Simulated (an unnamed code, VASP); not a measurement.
**Sb: VASP beside the unnamed code**

```
CELL_PARAMETERS angstrom
3.12240 0.00000 0.00000
0.00000 4.34752 0.00000
-0.03891 0.00000 4.40585
ATOMIC_POSITIONS crystal
Sb 0.01139 0.25000 0.24117
Sb 0.98861 0.75000 0.75883
```

Alike in both runs: task relaxation of cell and atoms; functional PBE0; k mesh 5 × 3 × 3; occupations fermi-dirac, width 0.05 eV; no spin polarisation.

|  | VASP | unnamed code |
| --- | --- | --- |
| version | VASP 6.6.1 | unnamed code |
| potentials or method | VASP PAW PBE potentials, release 64 (Sb) | unnamed-code PAW |
| plane-wave cutoff (eV) | 600 | 420 |
| valence electrons in the cell | 10 | 30 |

|  | VASP | unnamed code | unnamed code less VASP |
| --- | --- | --- | --- |
| gap on the k mesh at the Fermi level, each at its own relaxed structure (eV) | none | none | - |
| relaxed volume (Å³/atom) | 29.92 | 30.51 | +0.597 |
| relaxed length of the cell vector where the two differ most in proportion (Å) | 4.419 | 4.453 | +0.0336 |

A gap of «none» marks a metal or a gap that the smearing closes. VASP's potentials hold 10 valence electrons a cell and the unnamed code's 30, so a difference there can come from the potentials and not from the codes.

The k mesh is coarse, so the values compare programs but aren't converged. Spin-orbit coupling is off throughout. Noted on the unnamed code's run: the plane-wave basis is chosen anew once the cell has moved, so the energies of steps on either side of that aren't comparable.

Run times:

|  | VASP | unnamed code |
| --- | --- | --- |
| wall time | not given | 83 s |
| run on | 1 core | 2 threads |
| processor | AMD EPYC 7R13 (Zen 3) | AMD EPYC 7R13 (Zen 3) |
| GPUs | none | 1 NVIDIA H100 GPU |
| launch command | `mpirun -np 1 vasp_std > vasp.out` | not recorded |

Each time is that of a single run on a shared host, so it is rough. The unnamed code's time covers its whole relaxation, of 9 steps. The unnamed code was a development build. These times show the scale of the cost.
